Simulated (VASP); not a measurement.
Set up this calculation in VASP 6.6.1, as the native input.

| Property | Result |
| --- | --- |
| Task | single point |
| Functional | PBEsol |
| Potentials or basis | VASP PAW PBE potentials, release 64 (Hg) |
| Cutoff | 400 eV |
| k mesh | 1 × 1 × 1 |
| Occupations | fermi-dirac, width 0.01 eV |
| Spin | collinear spin, zero start |
| Starting moments | [0.01] μB |
| Dipole correction | no |
| Further INCAR settings | ALGO = Normal; EDIFF = 1e-06; NBANDS = 16; ISYM = 0 |

The structure of Hg lies in POSCAR:

```
Hg
1.0
   14.0000000000      0.0000000000      0.0000000000
    0.0000000000     14.4000000000      0.0000000000
    0.0000000000      0.0000000000     14.8000000000
Hg
1
Direct
    0.5000000000      0.5000000000      0.5000000000
```

The input as run:

INCAR

```
SYSTEM = Hg
PREC = Accurate
ENCUT = 400
EDIFF = 1E-6
ISMEAR = -1
SIGMA = 0.01
LREAL = .FALSE.
LASPH = .TRUE.
NELM = 200
ALGO = Normal
ISIF = 2
LWAVE = .FALSE.
LCHARG = .TRUE.
ISPIN = 2
MAGMOM = 0.01
LORBIT = 11
GGA = PS
LELF = .TRUE.
LVHAR = .TRUE.
NBANDS = 16
ISYM = 0
GGA_COMPAT = .FALSE.
```

KPOINTS

```
regular mesh
0
G
  1 1 1
  0 0 0
```

Potentials or basis: VASP PAW PBE potentials, release 64 (Hg).

Launch:

```console
$ cat potpaw_PBE.64/Hg/POTCAR > POTCAR
$ mpirun -np 1 vasp_gam > vasp.out
```

Results of the run:

```yaml
Pressure: 0.0 GPa
Band_gap_on_the_k_mesh: 5.88 eV
Net_moment: 0.00 μB per cell
Valence_electrons_inside_the_program's_atomic_spheres: Hg 10.44
```

Caveat: the PAW data sets were made with another functional, which shifts forces and pressure a little; spin-orbit coupling is left out, which moves the levels of the heavy elements.

Wall time 5.7 min on 1 thread of Intel(R) Xeon(R) Processor (Emerald Rapids), on a shared host, peak memory 1.9 GiB.
